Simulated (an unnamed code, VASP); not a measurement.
# Re in VASP and in the unnamed code

```
Re
1.0
     2.86730    0.00000    0.00000
    -1.43365    2.48315    0.00000
     0.00000    0.00000    4.12550
Re
2
Direct
  0.33333 0.66667 0.25000
  0.66667 0.33333 0.75000
```

Alike in both runs: task single point; functional PBE; k mesh 18 × 18 × 10; occupations gaussian, width 0.15 eV; no spin polarisation.

```csv
,VASP,unnamed code
version,VASP 6.6.1,unnamed code
potentials or method,"VASP PAW PBE potentials, release 64 (Re)","scalar-relativistic, plane waves, PAW"
plane-wave cutoff (eV),520,420
valence electrons in the cell,14,30
```

```tsv
	VASP	unnamed code	unnamed code less VASP
gap on the k mesh at the Fermi level (eV)	none	none	-
pressure (GPa)	11.3	11.7	+0.39
traceless stress, the component that is largest in VASP (GPa)	28.17	28.65	+0.477
```

A gap of «none» marks a metal or a gap that the smearing closes. VASP's potentials hold 14 valence electrons a cell and the unnamed code's 30, so a difference there can come from the potentials and not from the codes.

Neither program's run includes spin-orbit coupling.

Cost of the runs:

- unnamed code: 9.6 s of wall time on 1 thread of an Arm Neoverse N1, started by `dft run input.yaml --threads 1 --pin off --max-ram 2048MiB --backend cpu --events-out ev --progress --plain --runs-dir out`.

Each run was timed once on a host shared with other jobs, which can slow it. A time includes anything else that the run computed. The unnamed code was a development build. These times show the scale of the cost.
